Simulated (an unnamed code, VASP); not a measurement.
# Bi2Te3: VASP beside the unnamed code

The input INCAR:

```
  ALGO = Normal
  EDIFF = 1E-6
  ENCUT = 520
  GGA = PE
  ISIF = 2
  ISMEAR = 0
  LASPH = T
  LCHARG = F
  LREAL = F
  LWAVE = F
  NBANDS = 32
  NELM = 100
  PREC = Accurate
  SIGMA = 0.01
```

File KPOINTS:

```
k-points
0
Gamma
  6 6 6
```

File POSCAR:

```
Bi2Te3
1.0
    2.1930000000      1.2661290000     10.1656670000
   -2.1930000000      1.2661290000     10.1656670000
    0.0000000000     -2.5322580000     10.1656670000
Bi Te
2 3
Direct
    0.4000000000      0.4000000000      0.4000000000
    0.6000000000      0.6000000000      0.6000000000
    0.0000000000      0.0000000000      0.0000000000
    0.2095000000      0.2095000000      0.2095000000
    0.7905000000      0.7905000000      0.7905000000
```

Input for the unnamed code:

```yaml
crystal:
  lattice:
    - [2.193, 1.266129, 10.165667]
    - [-2.193, 1.266129, 10.165667]
    - [0.0, -2.532258, 10.165667]
  atoms:
    - { symbol: Bi, position: [0.4, 0.4, 0.4] }
    - { symbol: Bi, position: [0.6, 0.6, 0.6] }
    - { symbol: Te, position: [0.0, 0.0, 0.0] }
    - { symbol: Te, position: [0.2095, 0.2095, 0.2095] }
    - { symbol: Te, position: [0.7905, 0.7905, 0.7905] }
kpoints:
  mp_grid:
    grid: [6, 6, 6]
    shift: [0.0, 0.0, 0.0]
scf:
  occupations:
    method: fixed
output:
  forces: true
```

Alike in both runs: task single point; functional PBE; k mesh 6 × 6 × 6; no spin polarisation.

|  | VASP | unnamed code |
| --- | --- | --- |
| version | VASP 6.6.1 | unnamed code |
| potentials or method | VASP PAW PBE potentials, release 64 (Bi_d, Te), cutoff 520 eV | plane waves, PAW |
| occupations | gaussian, width 0.01 eV | fixed |
| valence electrons in the cell | 48 | 78 |

|  | VASP | unnamed code | unnamed code less VASP |
| --- | --- | --- | --- |
| rms of the force components (eV/Å) | 0.011 | 0.017 | +0.0059 |

Atom by atom the forces differ by 0.006 eV/Å (rms over components). VASP's potentials hold 48 valence electrons a cell and the unnamed code's 78, so a difference there can come from the potentials and not from the codes.

Neither program's run includes spin-orbit coupling.

Time and hardware:

- unnamed code: 12 s of wall time on 1 thread of an Arm Neoverse V1.

Each time is that of a single run on a host shared with other jobs, which can slow it. A run may also have computed things that aren't shown. The unnamed code was a development build.
